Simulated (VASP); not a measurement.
**AcS: single point with PBE**

AcS:

```
Ac S
1.0
     0.00000    3.50018    3.50018
     3.50018    0.00000    3.50018
     3.50018    3.50018    0.00000
Ac S
1 1
Direct
  0.00000 0.00000 0.00000
  0.25000 0.25000 0.25000
```

```yaml
Program: VASP 6.6.1
Task: single point
Functional: PBE
Potentials_or_basis: VASP PAW PBE potentials, release 64 (Ac, S)
Cutoff: 520 eV
k_mesh: 6 × 6 × 6
Occupations: gaussian, width 0.05 eV
Spin: no spin polarisation
```

| Quantity | Value |
| --- | --- |
| Pressure | -3.8 GPa |
| Band gap on the k mesh | zero (an odd number of electrons rules out a gap without spin polarisation) |

Levels at points of the mesh, in eV from the Fermi level:
```csv
k point,band 7,band 8,band 9,band 10,band 11,band 12
"(0.00, 0.00, 0.00)",-4.30,-4.30,-1.33,1.47,1.47,2.70
"(0.50, 0.00, 0.00)",-4.01,-4.01,0.49,1.43,1.55,1.55
"(0.50, 0.50, 0.00)",-3.54,-3.54,-0.30,0.78,2.52,2.52
```

Wall time 40 s on 1 thread of Intel(R) Xeon(R) Platinum 8375C CPU @ 2.90GHz (Ice Lake) (shared host), peak memory 0.24 GiB.

Caveat: the cell stands under tension; spin-orbit coupling is left out, which moves the levels of the heavy elements; an odd number of electrons without spin polarisation forces a metal; a magnetic or distorted state may lie lower.
